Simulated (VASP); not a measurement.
GaSb, 2 atoms in the cell. It takes space group F-43m (No. 216, cubic). Conventional cell: a = 6.051 Å, b = 6.051 Å, c = 6.051 Å, α = 90.00°, β = 90.00°, γ = 90.00°. Ga (site symmetry -43m) has 4 Sb at 2.62 Å within 3.5 Å. Sb (site symmetry -43m) has 4 Ga at 2.62 Å within 3.5 Å. 

```yaml
Program: VASP 6.6.1
Task: single point
Functional: LDA
Potentials_or_basis: VASP PAW LDA potentials, release 64 (Ga_d, Sb)
Cutoff: 500 eV
k_mesh: 9 × 9 × 9
Occupations: fermi-dirac, width 0.1 eV
Spin: no spin polarisation
Dipole_correction: no
Further_INCAR_settings: ALGO = Normal; EDIFF = 1e-06; NBANDS = 16
```

Potentials or basis: VASP PAW LDA potentials, release 64 (Ga_d, Sb).

The run is started by

```sh
$ cat potpaw_LDA.64/Ga_d/POTCAR potpaw_LDA.64/Sb/POTCAR > POTCAR
$ mpirun -np 1 vasp_std > vasp.out
```

Hardware: 1 thread of Intel Xeon 8481C, with other jobs on the host.

How long does it take, and how much memory?

Wall time 11 s on 1 thread of Intel Xeon 8481C, on a shared host, peak memory 0.17 GiB. Counts: scf iterations 12, k points 35.
